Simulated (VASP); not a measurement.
# HfS2 in VASP: single point with r2SCAN0

Aim: the single point of HfS2 with r2SCAN0.

All numbers are computed with VASP 6.6.1; they aren't measurements. Logs are shortened: lines on timing, memory, paths and dates and some standing lists are left out, and cuts for length are marked.

### 1 The cell of the first run

The cell holds a slab with vacuum, 3 atoms: a = 3.649 Å, b = 3.649 Å, c = 30.430 Å, α = 90.00°, β = 90.00°, γ = 120.00°.

### 2 Single point, r2SCAN0

File POSCAR:

```
HfS2
1.0
    3.6489764716      0.0000000000      0.0000000000
   -1.8244882358      3.1601063222      0.0000000000
    0.0000000000      0.0000000000     30.4302746848
Hf S
1 2
Direct
    0.0000000000      0.0000000000      0.2957580927
    0.3333333333      0.6666666667      0.3428010837
    0.6666666667      0.3333333333      0.2487151017
```

File INCAR.step1:

```
SYSTEM = HfS2
PREC = Accurate ; ENCUT = 440
EDIFF = 1E-5 ; ISMEAR = 0
SIGMA = 0.01 ; LREAL = .FALSE.
LASPH = .TRUE. ; NELM = 120
ALGO = Normal ; ISIF = 2
LWAVE = .TRUE. ; LCHARG = .FALSE.
LDIPOL = .TRUE. ; IDIPOL = 3
DIPOL = 0.5 0.5 0.296 ; GGA = PE
NBANDS = 18 ; GGA_COMPAT = .FALSE.
NELMDL = -8
```

File INCAR.step2:

```
SYSTEM = HfS2
PREC = Accurate ; ENCUT = 440
EDIFF = 1E-6 ; ISMEAR = 0
SIGMA = 0.01 ; LREAL = .FALSE.
LASPH = .TRUE. ; NELM = 120
ALGO = Normal ; ISIF = 2
LWAVE = .FALSE. ; LCHARG = .FALSE.
LDIPOL = .TRUE. ; IDIPOL = 3
DIPOL = 0.5 0.5 0.296 ; METAGGA = R2SCAN
LHFCALC = .TRUE. ; AEXX = 0.25
LMIXTAU = .TRUE. ; PRECFOCK = Normal
ISTART = 1 ; NBANDS = 18
GGA_COMPAT = .FALSE.
```

File KPOINTS:

```
Automatic mesh
0
G
  6 6 1
  0 0 0
```

Potentials or basis: VASP PAW PBE potentials, release 64 (Hf_pv, S).

Started as:

```
$ cat potpaw_PBE.64/Hf_pv/POTCAR potpaw_PBE.64/S/POTCAR > POTCAR
$ cp INCAR.step1 INCAR
$ mpirun -np 1 vasp_std > vasp.out
$ cp INCAR.step2 INCAR
$ mpirun -np 1 vasp_std > vasp.out
```

OUTCAR:

```text
SYSTEM = HfS2
   PREC = Accurate
   ENCUT = 440
   EDIFF = 1E-6
   ISMEAR = 0
   LREAL = .FALSE.
   LASPH = .TRUE.
   NELM = 120
   ISIF = 2
   METAGGA = R2SCAN
   LHFCALC = .TRUE.
   AEXX = 0.25
   PRECFOCK = Normal
   ISTART = 1

 ion  position               nearest neighbor table
   1  0.000  0.000  0.296-   3 2.55   2 2.55   3 2.55   2 2.55   3 2.55   2 2.55
   2  0.333  0.667  0.343-   1 2.55   1 2.55   1 2.55
   3  0.667  0.333  0.249-   1 2.55   1 2.55   1 2.55

  LATTYP: Found a hexagonal cell.
 ALAT       =     3.6489764716
 C/A-ratio  =     8.3394000815

  Lattice vectors:

 A1 = (   3.6489764716,   0.0000000000,   0.0000000000)
 A2 = (  -1.8244882358,   3.1601063222,   0.0000000000)
 A3 = (   0.0000000000,   0.0000000000,  30.4302746848)

Analysis of symmetry for initial positions (statically):
=====================================================================
 Subroutine PRICEL returns:
 Original cell was already a primitive cell.

 Routine SETGRP: Setting up the symmetry group for a
 hexagonal supercell.

 Subroutine GETGRP returns: Found 12 space group operations
 (whereof  6 operations were pure point group operations)
 out of a pool of 24 trial point group operations.

The static configuration has the point symmetry C_3v.
 The point group associated with its full space group is D_3d.

Analysis of symmetry for dynamics (positions and initial velocities):
=====================================================================
 Subroutine PRICEL returns:
 Original cell was already a primitive cell.

 Routine SETGRP: Setting up the symmetry group for a
 hexagonal supercell.

 Subroutine GETGRP returns: Found 12 space group operations
 (whereof  6 operations were pure point group operations)
 out of a pool of 24 trial point group operations.

The dynamic configuration has the point symmetry C_3v.
 The point group associated with its full space group is D_3d.

 Subroutine INISYM returns: Found 12 space group operations
 (whereof  6 operations are pure point group operations),
 and found     1 'primitive' translations

----------------------------------------------------------------------------------------

                                     Primitive cell

  volume of cell :     350.8962

  direct lattice vectors                    reciprocal lattice vectors
     3.648976472  0.000000000  0.000000000     0.274049451  0.158222525  0.000000000
    -1.824488236  3.160106322  0.000000000     0.000000000  0.316445049  0.000000000
     0.000000000  0.000000000 30.430274685     0.000000000  0.000000000  0.032862010

  length of vectors
     3.648976472  3.648976472 30.430274685     0.316445049  0.316445049  0.032862010

  position of ions in fractional coordinates (direct lattice)
     0.000000000  0.000000000  0.295758093
     0.333333333  0.666666667  0.342801084
     0.666666667  0.333333333  0.248715102

  ion indices of the primitive-cell ions
   primitive index   ion index
                 1           1
                 2           2
                 3           3

----------------------------------------------------------------------------------------

 KPOINTS: Automatic mesh

Automatic generation of k-mesh.
 Grid dimensions read from file:
 generate k-points for:    6    6    1

 Generating k-lattice:

  Cartesian coordinates                     Fractional coordinates (reciprocal lattice)
     0.045674909  0.026370421  0.000000000     0.166666667  0.000000000  0.000000000
     0.000000000  0.052740842  0.000000000     0.000000000  0.166666667  0.000000000
     0.000000000  0.000000000  0.032862010     0.000000000  0.000000000  1.000000000

  Length of vectors
     0.052740842  0.052740842  0.032862010

  Shift w.r.t. Gamma in fractional coordinates (k-lattice)
     0.000000000  0.000000000  0.000000000

 Subroutine IBZKPT returns following result:
 ===========================================

 Found      7 irreducible k-points:

 Following reciprocal coordinates:
            Coordinates               Weight
  0.000000  0.000000  0.000000      1.000000
  0.166667  0.000000  0.000000      6.000000
  0.333333  0.000000  0.000000      6.000000
  0.500000  0.000000  0.000000      3.000000
  0.166667  0.166667  0.000000      6.000000
  0.333333  0.166667  0.000000     12.000000
  0.333333  0.333333  0.000000      2.000000
   k-points           NKPTS =      7   k-points in BZ     NKDIM =     36   number of bands    NBANDS=     18
   number of dos      NEDOS =    301   number of ions     NIONS =      3
   total plane-waves  NPLWV = 164640
   dimension x,y,z NGX =    28 NGY =   28 NGZ =  210
   dimension x,y,z NGXF=    56 NGYF=   56 NGZF=  420
   ions per type =               1   2
   NGX,Y,Z   is equivalent  to a cutoff of  12.76, 12.76, 11.47 a.u.
   NGXF,Y,Z  is equivalent  to a cutoff of  25.51, 25.51, 22.95 a.u.
 SYSTEM =  HfS2
   PREC   = accura    normal or accurate (medium, high low for compatibility)
   ISTART =      1    job   : 0-new  1-cont  2-samecut
   ICHARG =      0    charge: 1-file 2-atom 10-const
   ISPIN  =      1    spin polarized calculation?
   LNONCOLLINEAR =      F non collinear calculations
   LSORBIT =      F    spin-orbit coupling
   LASPH  =      T    aspherical Exc in radial PAW
   ENCUT  =  440.0 eV  32.34 Ry    5.69 a.u.   6.24  6.24 52.05*2*pi/ulx,y,z
   NELM   =    120;   NELMIN=  2; NELMDL=  0     # of ELM steps
   EDIFF  = 0.1E-05   stopping-criterion for ELM
   LREAL  =      F    real-space projection
   EDIFFG = 0.1E-04   stopping-criterion for IOM
   NSW    =      0    number of steps for IOM
   IBRION =     -1    ionic relax: 0-MD 1-quasi-New 2-CG
   NFREE  =      0    steps in history (QN), initial steepest desc. (CG)
   ISIF   =      2    stress and relaxation
   ISYM   =      3    0-nonsym 1-usesym 2-fastsym
   POTIM  = 0.5000    time-step for ionic-motion
   TEBEG  =    0.0;   TEEND  =   0.0 temperature during run
   PSTRESS=    0.0 pullay stress
   NELECT =      22.0000    total number of electrons
   NUPDOWN=      -1.0000    fix difference up-down
   EMIN   =  10.00;   EMAX   =-10.00  energy-range for DOS
   EFERMI =   0.00;   METHOD = LEGACY
   ISMEAR =     0;   SIGMA  =   0.01  broadening in eV -4-tet -1-fermi 0-gaus
   EFERMI_NEDOS =   21; number of points for ismear=-14 and -15
   IALGO  =     38    algorithm
   IMIX   =      1    mixing-type and parameters
     AMIX     =   0.40;   BMIX     =  1.00
     AMIX_MAG =   1.60;   BMIX_MAG =  1.00
  volume/ion in A,a.u.               =     116.97       789.32
  Fermi-wavevector in a.u.,A,eV,Ry     =   0.650364  1.229009  5.754893  0.422973
  Thomas-Fermi vector in A             =   1.719618
   LORBIT       =      0    0 simple, 1 ext, 2 COOP (PROOUT), +10 PAW based schemes
   METAGGA = R2SCAN    functional components
   LHFCALC =     T    Hartree Fock is set to
   PRECFOCK=normal    Normal, Fast or Accurate (Low or Medium for compatibility)
   ENCUT4O =  -1.0   cutoff for four orbital integrals eV
   NKREDX  =     1    reduce k-point grid by
   NKREDY  =     1    reduce k-point grid by
   NKREDZ  =     1    reduce k-point grid by
   AEXX    =    0.2500 exact exchange contribution
   HFSCREEN=    0.0000 screening length (either q_TF or 0.3 A-1)
   HFSCREENC=   0.0000 screening length for correlation (either q_TF or 0.3 A-1)
   ENCUTFOCK=  -1.0 apply spherical cutoff to Coloumb kernel
   IVDW    =     0    specifies the selected vdW correction
   LEPSILON=     F    determine dielectric tensor
   LRPA    =     F    only Hartree local field effects (RPA)
 non-spin polarized calculation
 Gauss-broadening in eV      SIGMA  =   0.01
  energy-cutoff  :      440.00
  volume of cell :      350.90
 maximum number of plane-waves:      7389
 NGX is ok and might be reduce to    28
  NGX = 20; NGY = 20; NGZ =160

 dipolmoment           0.000000      0.000000     -0.000000 electrons x Angstroem

 number of electron      22.0000000 magnetization

 dipolmoment           0.000000      0.000000      0.000007 electrons x Angstroem

 Free energy of the ion-electron system (eV)
  ---------------------------------------------------
  ext. energy  EPLUGINS =         0.00000000
  ---------------------------------------------------
  free energy    TOTEN  =       -62.21708039 eV

  energy without entropy =      -62.21708039  energy(sigma->0) =      -62.21708039

 E-fermi :  -5.6275     XC(G=0):  -1.6624

 val. band max:       -5.7305142473   @ k =   0.0000   0.0000   0.0000
 cond. band min:      -2.6238303348   @ k =   0.5000   0.0000   0.0000
 fundamental gap:      3.1066839126
 Fermi energy:        -5.6274544298

 k-point     1 :       0.0000    0.0000    0.0000
  band No.  band energies     occupation
      1     -39.2704      2.00000
      2     -39.1406      2.00000
      3     -39.1406      2.00000
      4     -20.2695      2.00000
      5     -18.6754      2.00000
      6     -10.2228      2.00000
[... 10 lines left out ...]
     17       1.9574      0.00000
     18       2.0881      0.00000

 k-point     2 :       0.1667    0.0000    0.0000
  band No.  band energies     occupation
      1     -39.2601      2.00000
      2     -39.1969      2.00000
      3     -39.1536      2.00000
      4     -19.9296      2.00000
      5     -18.7061      2.00000
      6      -9.8666      2.00000
[... 10 lines left out ...]
     17       2.2520      0.00000
     18       2.4186      0.00000

 k-point     3 :       0.3333    0.0000    0.0000
  band No.  band energies     occupation
      1     -39.3081      2.00000
      2     -39.2388      2.00000
      3     -39.1792      2.00000
      4     -19.2221      2.00000
      5     -18.7041      2.00000
      6     -10.1766      2.00000
[... 10 lines left out ...]
     17       3.0198      0.00000
     18       3.5431      0.00000

 k-point     4 :       0.5000    0.0000    0.0000
  band No.  band energies     occupation
      1     -39.3625      2.00000
      2     -39.2283      2.00000
      3     -39.1918      2.00000
      4     -19.0235      2.00000
      5     -18.4737      2.00000
      6     -11.0042      2.00000
[... 10 lines left out ...]
     17       2.9897      0.00000
     18       3.9137      0.00000

 k-point     5 :       0.1667    0.1667    0.0000
  band No.  band energies     occupation
      1     -39.2698      2.00000
      2     -39.2446      2.00000
      3     -39.1834      2.00000
      4     -19.3762      2.00000
      5     -18.7450      2.00000
      6      -9.5543      2.00000
[... 10 lines left out ...]
     17       3.1067      0.00000
     18       3.2790      0.00000

 k-point     6 :       0.3333    0.1667    0.0000
  band No.  band energies     occupation
      1     -39.3339      2.00000
      2     -39.2292      2.00000
      3     -39.2204      2.00000
      4     -18.8958      2.00000
      5     -18.6203      2.00000
      6     -10.4646      2.00000
[... 10 lines left out ...]
     17       3.7395      0.00000
     18       4.3742      0.00000

 k-point     7 :       0.3333    0.3333    0.0000
  band No.  band energies     occupation
      1     -39.2945      2.00000
      2     -39.2945      2.00000
      3     -39.2239      2.00000
      4     -18.6516      2.00000
      5     -18.6516      2.00000
      6      -9.8939      2.00000
[... 10 lines left out ...]
     17       4.6736      0.00000
     18       5.6026      0.00000

------------------------ aborting loop because EDIFF is reached ----------------------------------------

 vacuum level on the upper side and lower side of the slab       (xc-potential included)         0.006         0.005

  FORCE on cell =-STRESS in cart. coord.  units (eV):
  Direction    XX          YY          ZZ          XY          YZ          ZX
  --------------------------------------------------------------------------------------
  -------------------------------------------------------------------------------------
  Total       -0.7666765     -0.7666765     -0.7651660     -0.0000000      0.0000000      0.0000000
  in kB       -3.5006132     -3.5006132     -3.4937162     -0.0000000      0.0000000      0.0000000
  external PRESSURE =      -3.4983142 kB  Pullay stress =       0.0000000 kB

 VOLUME and BASIS-vectors are now :
 -----------------------------------------------------------------------------
  energy-cutoff  :      440.00
  volume of cell :      350.90
      direct lattice vectors                 reciprocal lattice vectors
     3.648976472  0.000000000  0.000000000     0.274049451  0.158222525  0.000000000
    -1.824488236  3.160106322  0.000000000     0.000000000  0.316445049  0.000000000
     0.000000000  0.000000000 30.430274685     0.000000000  0.000000000  0.032862010

 POSITION                                       TOTAL-FORCE (eV/Angst)
 -----------------------------------------------------------------------------------
      0.00000      0.00000      9.00000        -0.000000      0.000000      0.000000
     -0.00000      2.10674     10.43153         0.000000     -0.000000     -0.237048
      1.82449      1.05337      7.56847        -0.000000      0.000000      0.237048
 -----------------------------------------------------------------------------------
    total drift:                               -0.000001      0.000001      0.000283

  FREE ENERGIE OF THE ION-ELECTRON SYSTEM (eV)
  ---------------------------------------------------
  free  energy   TOTEN  =       -62.2170803940 eV

  energy  without entropy=      -62.2170803940  energy(sigma->0) =      -62.21708039

 vacuum level on the upper side and lower side of the slab         1.831         1.830
```

Run time: 32 min. Hardware: 1 thread of Intel Xeon Platinum 8375C at 2.90GHz (Ice Lake), shared host; peak memory 0.49 GiB.

What came out:

- Free energy: -62.2171 eV
- Largest force: 0.237 eV/Å
- Band gap on the k mesh: 3.11 eV (least direct gap 3.95 eV)

Forces on the atoms (eV/Å):
```
Hf   0.000  0.000  0.000
S    0.000  0.000 -0.237
S    0.000  0.000  0.237
```

Caveat: the PAW data sets were made with another functional, which shifts forces and pressure a little; spin-orbit coupling is left out, which moves the levels of the heavy elements.
